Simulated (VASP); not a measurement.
# SnSe2 in VASP: single point with HSE06

Aim: the single point of SnSe2 with HSE06.

All numbers are computed with VASP 6.6.1; they aren't measurements. Logs are shortened: lines on timing, memory, paths and dates and some standing lists are left out, and cuts for length are marked.

## 1. The cell of the first run

The cell holds a slab with vacuum, 3 atoms: a = 3.826 Å, b = 3.826 Å, c = 30.065 Å, α = 90.00°, β = 90.00°, γ = 120.00°.

## 2. Single point, HSE06

Contents of POSCAR:

```
SnSe2
1.0
    3.8264701903      0.0000000000      0.0000000000
   -1.9132350952      3.3138203916      0.0000000000
    0.0000000000      0.0000000000     30.0650267632
Sn Se
1 2
Direct
    0.0000000000      0.0000000000      0.2993511388
    0.3333333333      0.6666666667      0.3512629617
    0.6666666667      0.3333333333      0.2474393159
```

Contents of INCAR.step1:

```
PREC = Accurate
ENCUT = 520
EDIFF = 1E-5
ISMEAR = -1
SIGMA = 0.02
LREAL = False
LASPH = True
NELM = 80
ALGO = Normal
ISIF = 2
LWAVE = True
LDIPOL = True
IDIPOL = 3
DIPOL = 0.5 0.5 0.299
NBANDS = 20
GGA = PE
```

Contents of INCAR.step2:

```
PREC = Accurate
ENCUT = 520
EDIFF = 1E-6
ISMEAR = -1
SIGMA = 0.02
LREAL = False
LASPH = True
NELM = 80
ALGO = Normal
ISIF = 2
LWAVE = False
LCHARG = True
LDIPOL = True
IDIPOL = 3
DIPOL = 0.5 0.5 0.299
GGA = PE
LHFCALC = True
HFSCREEN = 0.2079
PRECFOCK = Normal
LELF = True
LVHAR = True
LVACPOTAV = True
NBANDS = 20
ISTART = 1
```

Contents of KPOINTS:

```
regular mesh
0
Gamma
  6 6 1
```

Potentials or basis: VASP PAW PBE potentials, release 64 (Sn_d, Se).

Run with:

```bash
$ cat potpaw_PBE.64/Sn_d/POTCAR potpaw_PBE.64/Se/POTCAR > POTCAR
$ cp INCAR.step1 INCAR
$ mpirun -np 1 vasp_std > vasp.out
$ cp INCAR.step2 INCAR
$ mpirun -np 1 vasp_std > vasp.out
```

OUTCAR:

```text
PREC = Accurate
   ENCUT = 520
   EDIFF = 1E-6
   ISMEAR = -1
   LREAL = False
   LASPH = True
   NELM = 80
   ISIF = 2
   GGA = PE
   LHFCALC = True
   HFSCREEN = 0.2079
   PRECFOCK = Normal
   ISTART = 1

 ion  position               nearest neighbor table
   1  0.000  0.000  0.299-   3 2.70   2 2.70   3 2.70   2 2.70   3 2.70   2 2.70
   2  0.333  0.667  0.351-   1 2.70   1 2.70   1 2.70
   3  0.667  0.333  0.247-   1 2.70   1 2.70   1 2.70

  LATTYP: Found a hexagonal cell.
 ALAT       =     3.8264701903
 C/A-ratio  =     7.8571177268

  Lattice vectors:

 A1 = (   3.8264701903,   0.0000000000,   0.0000000000)
 A2 = (  -1.9132350952,   3.3138203916,   0.0000000000)
 A3 = (   0.0000000000,   0.0000000000,  30.0650267632)

Analysis of symmetry for initial positions (statically):
=====================================================================
 Subroutine PRICEL returns:
 Original cell was already a primitive cell.

 Routine SETGRP: Setting up the symmetry group for a
 hexagonal supercell.

 Subroutine GETGRP returns: Found 12 space group operations
 (whereof  6 operations were pure point group operations)
 out of a pool of 24 trial point group operations.

The static configuration has the point symmetry C_3v.
 The point group associated with its full space group is D_3d.

Analysis of symmetry for dynamics (positions and initial velocities):
=====================================================================
 Subroutine PRICEL returns:
 Original cell was already a primitive cell.

 Routine SETGRP: Setting up the symmetry group for a
 hexagonal supercell.

 Subroutine GETGRP returns: Found 12 space group operations
 (whereof  6 operations were pure point group operations)
 out of a pool of 24 trial point group operations.

The dynamic configuration has the point symmetry C_3v.
 The point group associated with its full space group is D_3d.

 Subroutine INISYM returns: Found 12 space group operations
 (whereof  6 operations are pure point group operations),
 and found     1 'primitive' translations

----------------------------------------------------------------------------------------

                                     Primitive cell

  volume of cell :     381.2316

  direct lattice vectors                    reciprocal lattice vectors
[... 80 lines left out ...]
   TEBEG  =    0.0;   TEEND  =   0.0 temperature during run
   PSTRESS=    0.0 pullay stress
   NELECT =      26.0000    total number of electrons
   NUPDOWN=      -1.0000    fix difference up-down
   EMIN   =  10.00;   EMAX   =-10.00  energy-range for DOS
   EFERMI =   0.00;   METHOD = LEGACY
   ISMEAR =    -1;   SIGMA  =   0.02  broadening in eV -4-tet -1-fermi 0-gaus
   EFERMI_NEDOS =   21; number of points for ismear=-14 and -15
   IALGO  =     38    algorithm
   IMIX   =      1    mixing-type and parameters
     AMIX     =   0.40;   BMIX     =  1.00
     AMIX_MAG =   1.60;   BMIX_MAG =  1.00
  volume/ion in A,a.u.               =     127.08       857.56
  Fermi-wavevector in a.u.,A,eV,Ry     =   0.668862  1.263965  6.086919  0.447376
  Thomas-Fermi vector in A             =   1.743902
   LORBIT       =      0    0 simple, 1 ext, 2 COOP (PROOUT), +10 PAW based schemes
   GGA     = PE    functional components
   LHFCALC =     T    Hartree Fock is set to
   PRECFOCK=normal    Normal, Fast or Accurate (Low or Medium for compatibility)
   ENCUT4O =  -1.0   cutoff for four orbital integrals eV
   NKREDX  =     1    reduce k-point grid by
   NKREDY  =     1    reduce k-point grid by
   NKREDZ  =     1    reduce k-point grid by
   AEXX    =    0.2500 exact exchange contribution
   HFSCREEN=    0.2079 screening length (either q_TF or 0.3 A-1)
   HFSCREENC=   0.2079 screening length for correlation (either q_TF or 0.3 A-1)
   ENCUTFOCK=  -1.0 apply spherical cutoff to Coloumb kernel
   IVDW    =     0    specifies the selected vdW correction
   LEPSILON=     F    determine dielectric tensor
   LRPA    =     F    only Hartree local field effects (RPA)
 non-spin polarized calculation
  energy-cutoff  :      520.00
  volume of cell :      381.23
 maximum number of plane-waves:     10353
  NGX = 24; NGY = 24; NGZ =180

 number of electron      26.0000009 magnetization

 dipolmoment           0.000000      0.000000     -0.000004 electrons x Angstroem

 Free energy of the ion-electron system (eV)
  ---------------------------------------------------
  ext. energy  EPLUGINS =         0.00000000
  ---------------------------------------------------
  free energy    TOTEN  =       -14.56154803 eV

  energy without entropy =      -14.56154803  energy(sigma->0) =      -14.56154803

 E-fermi :  -4.0977     XC(G=0):  -1.8688

 val. band max:       -4.5583028786   @ k =   0.1667  -0.0000   0.0000
 cond. band min:      -3.0114271724   @ k =   0.5000  -0.0000   0.0000
 fundamental gap:      1.5468757062
 Fermi energy:        -4.0976982565

 k-point     1 :       0.0000    0.0000    0.0000
  band No.  band energies     occupation
      1     -27.7433      2.00000
      2     -27.7433      2.00000
      3     -27.6886      2.00000
      4     -27.6784      2.00000
      5     -27.6784      2.00000
      6     -19.4462      2.00000
[... 150 lines left out ...]
     19       5.0984      0.00000
     20       5.1155      0.00000

------------------------ aborting loop because EDIFF is reached ----------------------------------------

 vacuum level on the upper side and lower side of the slab       (xc-potential included)        -0.031        -0.034

  FORCE on cell =-STRESS in cart. coord.  units (eV):
  Direction    XX          YY          ZZ          XY          YZ          ZX
  --------------------------------------------------------------------------------------
  -------------------------------------------------------------------------------------
  Total       -0.0737097     -0.0737097     -0.0784508      0.0000000      0.0000000     -0.0000000
  in kB       -0.3097749     -0.3097749     -0.3297000      0.0000000      0.0000000     -0.0000000
  external PRESSURE =      -0.3164166 kB  Pullay stress =       0.0000000 kB

 VOLUME and BASIS-vectors are now :
 -----------------------------------------------------------------------------
  energy-cutoff  :      520.00
  volume of cell :      381.23
      direct lattice vectors                 reciprocal lattice vectors
     3.826470190  0.000000000  0.000000000     0.261337460  0.150883253  0.000000000
    -1.913235095  3.313820392  0.000000000     0.000000000  0.301766506  0.000000000
     0.000000000  0.000000000 30.065026763     0.000000000  0.000000000  0.033261238

 POSITION                                       TOTAL-FORCE (eV/Angst)
 -----------------------------------------------------------------------------------
      0.00000      0.00000      9.00000        -0.000000     -0.000000      0.000000
     -0.00000      2.20921     10.56073        -0.000000      0.000000     -0.014214
      1.91324      1.10461      7.43927         0.000000     -0.000000      0.014214
 -----------------------------------------------------------------------------------
    total drift:                               -0.000000     -0.000010     -0.000106

  FREE ENERGIE OF THE ION-ELECTRON SYSTEM (eV)
  ---------------------------------------------------
  free  energy   TOTEN  =       -14.5615480287 eV

  energy  without entropy=      -14.5615480287  energy(sigma->0) =      -14.56154803

 vacuum level on the upper side and lower side of the slab         2.043         2.043
```

OSZICAR.step1:

```text
N       E                     dE             d eps       ncg     rms          rms(c)
DAV:   1     0.175064725678E+03    0.17506E+03   -0.10221E+04   336   0.955E+02
DAV:   2     0.928332744978E+01   -0.16578E+03   -0.15930E+03   372   0.208E+02
DAV:   3    -0.114943007906E+02   -0.20778E+02   -0.20701E+02   360   0.848E+01
DAV:   4    -0.120963605334E+02   -0.60206E+00   -0.60021E+00   344   0.174E+01
DAV:   5    -0.121105722469E+02   -0.14212E-01   -0.14210E-01   392   0.279E+00    0.497E+00
DAV:   6    -0.118434913848E+02    0.26708E+00   -0.55706E-01   436   0.761E+00    0.323E+00
DAV:   7    -0.118259913599E+02    0.17500E-01   -0.25640E-01   332   0.326E+00    0.517E-01
DAV:   8    -0.118208440570E+02    0.51473E-02   -0.30373E-02   364   0.175E+00    0.298E-01
DAV:   9    -0.118212217455E+02   -0.37769E-03   -0.29511E-03   328   0.333E-01    0.606E-02
DAV:  10    -0.118212261213E+02   -0.43758E-05   -0.18314E-04   432   0.130E-01    0.319E-02
DAV:  11    -0.118212609457E+02   -0.34824E-04   -0.91313E-05   340   0.500E-02    0.934E-03
DAV:  12    -0.118212837487E+02   -0.22803E-04   -0.49718E-06   296   0.124E-02    0.842E-03
DAV:  13    -0.118213682916E+02   -0.84543E-04   -0.20376E-05   264   0.149E-02    0.406E-03
DAV:  14    -0.118214180443E+02   -0.49753E-04   -0.59482E-06   292   0.781E-03    0.395E-03
DAV:  15    -0.118214423742E+02   -0.24330E-04   -0.17836E-06   308   0.648E-03    0.194E-03
DAV:  16    -0.118214556030E+02   -0.13229E-04   -0.17722E-07   264   0.282E-03    0.593E-04
DAV:  17    -0.118214622578E+02   -0.66548E-05   -0.14865E-07   284   0.166E-03
   1 F= -.11821462E+02 E0= -.11821462E+02  d E =-.667479E-10
```

Wall time 52 min (1 thread of AMD EPYC 7R43 (Zen 3), shared host); peak memory 0.6 GiB.

What came out:

```yaml
Free_energy: -14.5615 eV
Largest_force: 0.014 eV/Å
Band_gap_on_the_k_mesh: 1.55 eV (least direct gap 1.89 eV)
Ionisation_potential_of_the_upper_face: 6.60 eV
```

Forces in eV/Å, atoms in the order of the input:
```
Sn   0.000  0.000  0.000
Se   0.000  0.000 -0.014
Se   0.000  0.000  0.014
```

Caveat: the PAW data sets were made with another functional, which shifts forces and pressure a little; spin-orbit coupling is left out, which moves the levels of the heavy elements.
